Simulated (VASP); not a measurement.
# KBr (Fm-3m) in VASP: relaxation of cell and atoms with LDA

Aim: the relaxation of cell and atoms of KBr with LDA.

Everything below comes from runs of VASP 6.6.1. Logs are shortened: lines on timing, memory, paths and dates and some standing lists are left out, and cuts for length are marked.

### Step 1. The cell of the first run

It takes space group Fm-3m (No. 225, cubic). Conventional cell: a = 6.600 Å, b = 6.600 Å, c = 6.600 Å, α = 90.00°, β = 90.00°, γ = 90.00°. Within 4.3 Å of K (site symmetry m-3m) lie 6 Br at 3.30 Å. Br (site symmetry m-3m) has 6 K at 3.30 Å within 4.3 Å.

### Step 2. Relaxation of cell and atoms, LDA

Input file INCAR:

```
SYSTEM = KBr
  PREC = Accurate
  ENCUT = 500
  EDIFF = 1E-7
  ISMEAR = 0
  SIGMA = 0.02
  LREAL = .False.
  LASPH = .True.
  NELM = 120
  ALGO = Normal
  ISIF = 3
  LWAVE = .False.
  LCHARG = .False.
  IBRION = 2
  NSW = 100
  EDIFFG = -0.002
  GGA_COMPAT = .False.
  NELMIN = 4
```

Input file KPOINTS:

```
Automatic mesh
0
Gamma
  6 6 6
  0 0 0
```

Input file POSCAR:

```
KBr
1.0
    0.0000000000      3.3000000000      3.3000000000
    3.3000000000      0.0000000000      3.3000000000
    3.3000000000      3.3000000000      0.0000000000
K Br
1 1
Direct
    0.0000000000      0.0000000000      0.0000000000
    0.5000000000      0.5000000000      0.5000000000
```

Potentials or basis: VASP PAW LDA potentials, release 64 (K_sv, Br).

The run is started by

```bash
cat potpaw_LDA.64/K_sv/POTCAR potpaw_LDA.64/Br/POTCAR > POTCAR
mpirun -np 1 vasp_std > vasp.out
```

OUTCAR:

```text
SYSTEM = KBr
   PREC = Accurate
   ENCUT = 500
   EDIFF = 1E-7
   ISMEAR = 0
   LREAL = .False.
   LASPH = .True.
   NELM = 120
   ISIF = 3
   IBRION = 2
   NSW = 100
   EDIFFG = -0.002
   NELMIN = 4

 ion  position               nearest neighbor table
   1  0.000  0.000  0.000-   2 3.30   2 3.30   2 3.30   2 3.30   2 3.30   2 3.30
   2  0.500  0.500  0.500-   1 3.30   1 3.30   1 3.30   1 3.30   1 3.30   1 3.30

  LATTYP: Found a face centered cubic cell.
 ALAT       =     6.6000000000

  Lattice vectors:

 A1 = (   0.0000000000,   3.3000000000,   3.3000000000)
 A2 = (   3.3000000000,   0.0000000000,   3.3000000000)
 A3 = (   3.3000000000,   3.3000000000,   0.0000000000)

Analysis of symmetry for initial positions (statically):
=====================================================================
 Subroutine PRICEL returns:
 Original cell was already a primitive cell.

 Routine SETGRP: Setting up the symmetry group for a
 face centered cubic supercell.

 Subroutine GETGRP returns: Found 48 space group operations
 (whereof 48 operations were pure point group operations)
 out of a pool of 48 trial point group operations.

The static configuration has the point symmetry O_h .

Analysis of symmetry for dynamics (positions and initial velocities):
=====================================================================
 Subroutine PRICEL returns:
 Original cell was already a primitive cell.

 Routine SETGRP: Setting up the symmetry group for a
 face centered cubic supercell.

 Subroutine GETGRP returns: Found 48 space group operations
 (whereof 48 operations were pure point group operations)
 out of a pool of 48 trial point group operations.

The dynamic configuration has the point symmetry O_h .

 Subroutine INISYM returns: Found 48 space group operations
 (whereof 48 operations are pure point group operations),
 and found     1 'primitive' translations

----------------------------------------------------------------------------------------

                                     Primitive cell

  volume of cell :      71.8740

  direct lattice vectors                    reciprocal lattice vectors
     0.000000000  3.300000000  3.300000000    -0.151515152  0.151515152  0.151515152
     3.300000000  0.000000000  3.300000000     0.151515152 -0.151515152  0.151515152
     3.300000000  3.300000000  0.000000000     0.151515152  0.151515152 -0.151515152

  length of vectors
     4.666904756  4.666904756  4.666904756     0.262431941  0.262431941  0.262431941

  position of ions in fractional coordinates (direct lattice)
     0.000000000  0.000000000  0.000000000
     0.500000000  0.500000000  0.500000000

  ion indices of the primitive-cell ions
   primitive index   ion index
                 1           1
                 2           2

----------------------------------------------------------------------------------------

 KPOINTS: Automatic mesh

Automatic generation of k-mesh.
 Grid dimensions read from file:
 generate k-points for:    6    6    6

 Generating k-lattice:

  Cartesian coordinates                     Fractional coordinates (reciprocal lattice)
    -0.025252525  0.025252525  0.025252525     0.166666667  0.000000000  0.000000000
     0.025252525 -0.025252525  0.025252525     0.000000000  0.166666667  0.000000000
     0.025252525  0.025252525 -0.025252525     0.000000000  0.000000000  0.166666667

  Length of vectors
     0.043738657  0.043738657  0.043738657

  Shift w.r.t. Gamma in fractional coordinates (k-lattice)
     0.000000000  0.000000000  0.000000000

 Subroutine IBZKPT returns following result:
 ===========================================

 Found     16 irreducible k-points:

 Following reciprocal coordinates:
            Coordinates               Weight
  0.000000  0.000000  0.000000      1.000000
  0.166667  0.000000  0.000000      8.000000
  0.333333  0.000000  0.000000      8.000000
  0.500000  0.000000  0.000000      4.000000
  0.166667  0.166667  0.000000      6.000000
  0.333333  0.166667  0.000000     24.000000
[... 8 lines left out ...]
 -0.333333  0.333333  0.166667     24.000000
 -0.333333  0.500000  0.166667     12.000000
   k-points           NKPTS =     16   k-points in BZ     NKDIM =     16   number of bands    NBANDS=     12
   number of dos      NEDOS =    301   number of ions     NIONS =      2
   total plane-waves  NPLWV =  46656
   dimension x,y,z NGX =    36 NGY =   36 NGZ =   36
   dimension x,y,z NGXF=    72 NGYF=   72 NGZF=   72
   ions per type =               1   1
   NGX,Y,Z   is equivalent  to a cutoff of  12.82, 12.82, 12.82 a.u.
   NGXF,Y,Z  is equivalent  to a cutoff of  25.65, 25.65, 25.65 a.u.
 SYSTEM =  KBr
   PREC   = accura    normal or accurate (medium, high low for compatibility)
   ISTART =      0    job   : 0-new  1-cont  2-samecut
   ICHARG =      2    charge: 1-file 2-atom 10-const
   ISPIN  =      1    spin polarized calculation?
   LNONCOLLINEAR =      F non collinear calculations
   LSORBIT =      F    spin-orbit coupling
   LASPH  =      T    aspherical Exc in radial PAW
   ENCUT  =  500.0 eV  36.75 Ry    6.06 a.u.   8.51  8.51  8.51*2*pi/ulx,y,z
   NELM   =    120;   NELMIN=  4; NELMDL= -5     # of ELM steps
   EDIFF  = 0.1E-06   stopping-criterion for ELM
   LREAL  =      F    real-space projection
   EDIFFG = -.2E-02   stopping-criterion for IOM
   NSW    =    100    number of steps for IOM
   IBRION =      2    ionic relax: 0-MD 1-quasi-New 2-CG
   NFREE  =      1    steps in history (QN), initial steepest desc. (CG)
   ISIF   =      3    stress and relaxation
   ISYM   =      2    0-nonsym 1-usesym 2-fastsym
   POTIM  = 0.5000    time-step for ionic-motion
   TEBEG  =    0.0;   TEEND  =   0.0 temperature during run
   PSTRESS=    0.0 pullay stress
   NELECT =      16.0000    total number of electrons
   NUPDOWN=      -1.0000    fix difference up-down
   EMIN   =  10.00;   EMAX   =-10.00  energy-range for DOS
   EFERMI =   0.00;   METHOD = LEGACY
   ISMEAR =     0;   SIGMA  =   0.02  broadening in eV -4-tet -1-fermi 0-gaus
   EFERMI_NEDOS =   21; number of points for ismear=-14 and -15
   IALGO  =     38    algorithm
   IMIX   =      4    mixing-type and parameters
     AMIX     =   0.40;   BMIX     =  1.00
     AMIX_MAG =   1.60;   BMIX_MAG =  1.00
  volume/ion in A,a.u.               =      35.94       242.51
  Fermi-wavevector in a.u.,A,eV,Ry     =   0.992181  1.874950 13.393889  0.984423
  Thomas-Fermi vector in A             =   2.123975
   LORBIT       =      0    0 simple, 1 ext, 2 COOP (PROOUT), +10 PAW based schemes
   GGA     = CA    functional components
   LHFCALC =     F    Hartree Fock is set to
   AEXX    =    0.0000 exact exchange contribution
   IVDW    =     0    specifies the selected vdW correction
   LEPSILON=     F    determine dielectric tensor
   LRPA    =     F    only Hartree local field effects (RPA)
 conjugate gradient relaxation of ions
 non-spin polarized calculation
 Gauss-broadening in eV      SIGMA  =   0.02
  energy-cutoff  :      500.00
  volume of cell :       71.87
 maximum number of plane-waves:      1853
 NGX is ok and might be reduce to    36

--------------------------------------- Ionic step        1  -------------------------------------------

 number of electron      15.9999997 magnetization

 Free energy of the ion-electron system (eV)
  ---------------------------------------------------
  ext. energy  EPLUGINS =         0.00000000
  ---------------------------------------------------
  free energy    TOTEN  =        -6.79729106 eV

  energy without entropy =       -6.79729106  energy(sigma->0) =       -6.79729106

------------------------ aborting loop because EDIFF is reached ----------------------------------------

  FORCE on cell =-STRESS in cart. coord.  units (eV):
  Direction    XX          YY          ZZ          XY          YZ          ZX
  --------------------------------------------------------------------------------------
  -------------------------------------------------------------------------------------
  Total       -0.7160665     -0.7160665     -0.7160665      0.0000000     -0.0000000     -0.0000000
  in kB      -15.9621763    -15.9621763    -15.9621763      0.0000000     -0.0000000     -0.0000000
  external PRESSURE =     -15.9621763 kB  Pullay stress =       0.0000000 kB

 VOLUME and BASIS-vectors are now :
 -----------------------------------------------------------------------------
  energy-cutoff  :      500.00
  volume of cell :       71.87
      direct lattice vectors                 reciprocal lattice vectors
     0.000000000  3.300000000  3.300000000    -0.151515152  0.151515152  0.151515152
     3.300000000  0.000000000  3.300000000     0.151515152 -0.151515152  0.151515152
     3.300000000  3.300000000  0.000000000     0.151515152  0.151515152 -0.151515152

 POSITION                                       TOTAL-FORCE (eV/Angst)
 -----------------------------------------------------------------------------------
      0.00000      0.00000      0.00000        -0.000000     -0.000000     -0.000000
      3.30000      3.30000      3.30000         0.000000      0.000000      0.000000
 -----------------------------------------------------------------------------------
    total drift:                                0.000000      0.000000      0.000000

  FREE ENERGIE OF THE ION-ELECTRON SYSTEM (eV)
  ---------------------------------------------------
  free  energy   TOTEN  =        -6.7972910623 eV
[... 53 lines left out ...]
 VOLUME and BASIS-vectors are now :
 -----------------------------------------------------------------------------
  energy-cutoff  :      500.00
  volume of cell :       65.27
      direct lattice vectors                 reciprocal lattice vectors
     0.000000000  3.195691791  3.195691791    -0.156460645  0.156460645  0.156460645
     3.195691791 -0.000000000  3.195691791     0.156460645 -0.156460645  0.156460645
     3.195691791  3.195691791  0.000000000     0.156460645  0.156460645 -0.156460645

 POSITION                                       TOTAL-FORCE (eV/Angst)
 -----------------------------------------------------------------------------------
      0.00000      0.00000      0.00000         0.000000     -0.000000      0.000000
      3.19569      3.19569      3.19569        -0.000000      0.000000     -0.000000
 -----------------------------------------------------------------------------------
    total drift:                                0.000000      0.000000      0.000000

  FREE ENERGIE OF THE ION-ELECTRON SYSTEM (eV)
  ---------------------------------------------------
  free  energy   TOTEN  =        -6.8352419562 eV

  energy  without entropy=       -6.8352419562  energy(sigma->0) =       -6.83524196

--------------------------------------- Ionic step        4  -------------------------------------------

 number of electron      16.0000000 magnetization

 Free energy of the ion-electron system (eV)
  ---------------------------------------------------
  ext. energy  EPLUGINS =         0.00000000
  ---------------------------------------------------
  free energy    TOTEN  =        -6.83532761 eV

  energy without entropy =       -6.83532761  energy(sigma->0) =       -6.83532761

 E-fermi :  -1.3332     XC(G=0):  -8.2985

 val. band max:       -1.4660524682   @ k =   0.0000   0.0000   0.0000
 cond. band min:       2.8505392067   @ k =   0.0000   0.0000   0.0000
 fundamental gap:      4.3165916749
 Fermi energy:        -1.3331612493

 k-point     1 :       0.0000    0.0000    0.0000
  band No.  band energies     occupation
      1     -28.6838      2.00000
      2     -13.9275      2.00000
      3     -12.4087      2.00000
      4     -12.4087      2.00000
      5     -12.4087      2.00000
      6      -1.4661      2.00000
      7      -1.4661      2.00000
      8      -1.4661      2.00000
      9       2.8505      0.00000
     10       5.8742      0.00000
     11       5.8742      0.00000
     12       5.8742      0.00000

 k-point     2 :       0.1667    0.0000    0.0000
  band No.  band energies     occupation
      1     -28.6811      2.00000
      2     -13.9832      2.00000
      3     -12.4107      2.00000
      4     -12.4107      2.00000
      5     -12.3294      2.00000
      6      -1.9364      2.00000
      7      -1.5874      2.00000
      8      -1.5874      2.00000
      9       3.5970      0.00000
     10       5.7429      0.00000
     11       6.2367      0.00000
     12       6.2367      0.00000
[... 221 lines left out ...]
 VOLUME and BASIS-vectors are now :
 -----------------------------------------------------------------------------
  energy-cutoff  :      500.00
  volume of cell :       64.95
      direct lattice vectors                 reciprocal lattice vectors
     0.000000000  3.190443114  3.190443114    -0.156718043  0.156718043  0.156718043
     3.190443114 -0.000000000  3.190443114     0.156718043 -0.156718043  0.156718043
     3.190443114  3.190443114  0.000000000     0.156718043  0.156718043 -0.156718043

 POSITION                                       TOTAL-FORCE (eV/Angst)
 -----------------------------------------------------------------------------------
      6.38089      6.38089      6.38089         0.000000      0.000000      0.000000
      3.19044      3.19044      3.19044        -0.000000     -0.000000     -0.000000
 -----------------------------------------------------------------------------------
    total drift:                                0.000000      0.000000      0.000000

  FREE ENERGIE OF THE ION-ELECTRON SYSTEM (eV)
  ---------------------------------------------------
  free  energy   TOTEN  =        -6.8353276107 eV

  energy  without entropy=       -6.8353276107  energy(sigma->0) =       -6.83532761

 reached required accuracy - stopping structural energy minimisation
```

Run time: 45 s. Hardware: 1 thread of Intel Xeon 8481C, shared host; peak memory 0.19 GiB.

Results:

```
Free energy                           : -6.8353 eV
Relaxed volume                        : 32.48 Å³/atom
Relaxed cell                          : a = 4.512 Å, b = 4.512 Å, c = 4.512 Å, α = 60.00°, β = 60.00°, γ = 60.00°
Space group after relaxing (to 0.1 Å) : Fm-3m (No. 225)
Energy gained by relaxing             : 19.0 meV/atom
Ionic steps                           : 4
Pressure after relaxing               : 0.0 GPa
Band gap on the k mesh                : 4.32 eV
```

Step by step:
| step | energy change (eV) | largest force (eV/Å) | pressure (GPa) | volume (Å³) |
| --- | --- | --- | --- | --- |
| 1 | 0.0000 | 0.0000 | -1.60 | 71.87 |
| 2 | -0.0287 | 0.0000 | -0.88 | 68.21 |
| 3 | -0.0380 | 0.0000 | -0.09 | 65.27 |
| 4 | -0.0380 | 0.0000 | 0.01 | 64.95 |

Final structure:
```
K Br
1.0
     0.00000    3.19044    3.19044
     3.19044    0.00000    3.19044
     3.19044    3.19044    0.00000
K Br
1 1
Direct
  0.00000 0.00000 0.00000
  0.50000 0.50000 0.50000
```
